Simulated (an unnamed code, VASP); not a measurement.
Two plane-wave programs on BaZnSbF

Contents of INCAR:

```
SYSTEM = BaZnSbF
PREC = Accurate ; ENCUT = 520
EDIFF = 1E-6 ; ISMEAR = 0
SIGMA = 0.1 ; LREAL = .False.
LASPH = .True. ; NELM = 80
ALGO = Normal ; ISIF = 2
LWAVE = .False. ; LCHARG = .False.
GGA = PE ; NBANDS = 44
```

File KPOINTS:

```
regular mesh
0
Gamma
  8 8 4
  0 0 0
```

POSCAR

```
BaZnSbF
1.0
    4.2650768160      0.0000000000      0.0000000000
    0.0000000000      4.2650768160      0.0000000000
    0.0000000000      0.0000000000      9.5438250036
Ba Zn Sb F
2 2 2 2
Direct
    0.0000000000      0.5000000000      0.3543683327
    0.5000000000      0.0000000000      0.6456316673
    0.5000000000      0.5000000000      0.0000000000
    0.0000000000      0.0000000000      0.0000000000
    0.5000000000      0.0000000000      0.1965088616
    0.0000000000      0.5000000000      0.8034911384
    0.5000000000      0.5000000000      0.5000000000
    0.0000000000      0.0000000000      0.5000000000
```

Input for the unnamed code:

```yaml
crystal:
  lattice:
    - [4.265076816, 0.0, 0.0]
    - [0.0, 4.265076816, 0.0]
    - [0.0, 0.0, 9.5438250036]
  atoms:
    - { symbol: Ba, position: [0.0, 0.5, 0.3543683327] }
    - { symbol: Ba, position: [0.5, 0.0, 0.6456316673] }
    - { symbol: Zn, position: [0.5, 0.5, 0.0] }
    - { symbol: Zn, position: [0.0, 0.0, 0.0] }
    - { symbol: Sb, position: [0.5, 0.0, 0.1965088616] }
    - { symbol: Sb, position: [0.0, 0.5, 0.8034911384] }
    - { symbol: F, position: [0.5, 0.5, 0.5] }
    - { symbol: F, position: [0.0, 0.0, 0.5] }
basis:
  ecutwfc: 420
kpoints:
  mp_grid: { grid: [8, 8, 4] }
hamiltonian:
  xc: pbe
scf:
  occupations: { method: gaussian, width: 0.1 }
output:
  forces: true
  stress: true
  eigenvalues: true
  populations: true
  write_density: true
  write_potential: true
  elf: true
  volumetric_format: npy
```

Alike in both runs: task single point; functional PBE; k mesh 8 × 8 × 4; occupations gaussian, width 0.1 eV; no spin polarisation.

```csv
,VASP,unnamed code
version,VASP 6.6.1,unnamed code
potentials or method,"VASP PAW PBE potentials, release 64 (Ba_sv, Zn, Sb, F)","scalar-relativistic, plane waves, PAW"
plane-wave cutoff (eV),520,420
valence electrons in the cell,68,88
```

|  | VASP | unnamed code | unnamed code less VASP |
| --- | --- | --- | --- |
| gap on the k mesh at the Fermi level (eV) | none | none | - |
| pressure (GPa) | 8.1 | 7.1 | -1.04 |
| traceless stress, the component that is largest in VASP (GPa) | -4.20 | -4.06 | +0.135 |
| rms of the force components (eV/Å) | 0.604 | 0.577 | -0.0270 |

Atom by atom the forces differ by 0.053 eV/Å (rms over components). A gap of «none» marks a metal or a gap that the smearing closes. With one functional, cell and mesh, what is left measures potentials, basis and numerics. VASP's potentials hold 68 valence electrons a cell and the unnamed code's 88, so a difference there can come from the potentials and not from the codes.

Neither program's run includes spin-orbit coupling.

Cost of the runs:

|  | unnamed code | VASP |
| --- | --- | --- |
| wall time | 60 s | not given |
| run on | 1 thread | 1 core |
| processor | Intel Xeon at 2.7 GHz | Intel Xeon Platinum 8259CL (Skylake/Cascade Lake) |
| launch command | `dft run input.yaml --threads 1 --pin off --max-ram 2560MiB --backend cpu --events-out ev --progress --plain --runs-dir out` | `mpirun -np 1 vasp_std > vasp.out` |

Each time is that of a single run on a host shared with other jobs, which can slow it. A time includes anything else that the run computed. The unnamed code was a development build.
